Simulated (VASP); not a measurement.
# Mn: single point with BLYP

Crystal: Mn.

```xyz
1
Lattice="2.3148 0.0000 0.0000 0.0000 2.3148 0.0000 0.0000 0.0000 2.3148" Properties=species:S:1:pos:R:3 pbc="T T T"
Mn    0.0000    0.0000    0.0000
```

- Program: VASP 6.6.1
- Task: single point
- Functional: BLYP
- Potentials or basis: VASP PAW PBE potentials, release 64 (Mn_pv)
- Cutoff: 520 eV
- k mesh: 15 × 15 × 15
- Occupations: fermi-dirac, width 0.1 eV
- Spin: no spin polarisation

```yaml
Pressure: 0.3 GPa
```

Levels at points of the mesh, in eV from the Fermi level:
| k point | band 2 | band 3 | band 4 | band 5 | band 6 | band 7 | band 8 | band 9 | band 10 | band 11 |
| --- | --- | --- | --- | --- | --- | --- | --- | --- | --- | --- |
| (0.00, 0.00, 0.00) | -47.56 | -47.56 | -7.59 | -3.52 | -3.52 | 1.55 | 1.55 | 1.55 | 19.96 | 19.96 |

It took 36 s on 1 thread of AMD EPYC 7R13 (shared host), peak memory 0.1 GiB.

Caveat: the PAW data sets were made with another functional, which shifts forces and pressure a little; the run has no spin polarisation. Spin polarisation is off, so any magnetic state and its effect on volume and gap are missing.
